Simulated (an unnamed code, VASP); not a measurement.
Two plane-wave programs on Mg4CdS3

```xyz
8
Lattice="5.0891 0.0000 0.0000 0.0000 5.0891 0.0000 0.0000 0.0000 5.0891" Properties=species:S:1:pos:R:3 pbc="T T T"
Mg    2.5446    0.0000    0.0000
Mg    2.5446    2.5446    2.5446
Mg    0.0000    0.0000    2.5446
Mg    0.0000    2.5446    0.0000
Cd    0.0000    0.0000    0.0000
S     0.0000    2.5446    2.5446
S     2.5446    0.0000    2.5446
S     2.5446    2.5446    0.0000
```

Change from the starting cell: species swapped into the Mg3ZnO4 type (Pm-3m, No. 221).

Alike in both runs: task relaxation of cell and atoms; functional PBE; k mesh 3 × 3 × 3; occupations gaussian, width 0.2 eV; no spin polarisation.

|  | VASP | unnamed code |
| --- | --- | --- |
| version | VASP 6.6.1 | unnamed code |
| potentials or method | VASP PAW PBE potentials, release 64 (Mg, Cd, S), cutoff 600 eV | scalar-relativistic, plane waves, PAW |
| valence electrons in the cell | 38 | 78 |

|  | VASP | unnamed code | unnamed code less VASP |
| --- | --- | --- | --- |
| gap on the k mesh at the Fermi level, each at its own relaxed structure (eV) | none | none | - |
| relaxed volume (Å³/atom) | 19.95 | 20.08 | +0.130 |
| relaxed cell length with the largest relative difference (Å) | 5.424 | 5.436 | +0.0118 |

A gap of «none» marks a metal or a gap that the smearing closes. VASP's potentials hold 38 valence electrons a cell and the unnamed code's 78, so a difference there can come from the potentials and not from the codes.

The k mesh is coarse, so the values compare programs but aren't converged. Noted on VASP's run: the volume moved by over 15 %.

Cost of the runs:

- unnamed code: 14 s of wall time on 1 thread of an Arm Neoverse V2, started by `dft run input.yaml --threads 1 --pin off --max-ram 2560MiB --backend cpu --events-out ev --progress --plain --runs-dir out`.

Each run was timed once on a shared host, so it is rough. The unnamed code's time covers its whole relaxation, of 6 steps. The unnamed code was a development build. These times show the scale of the cost.
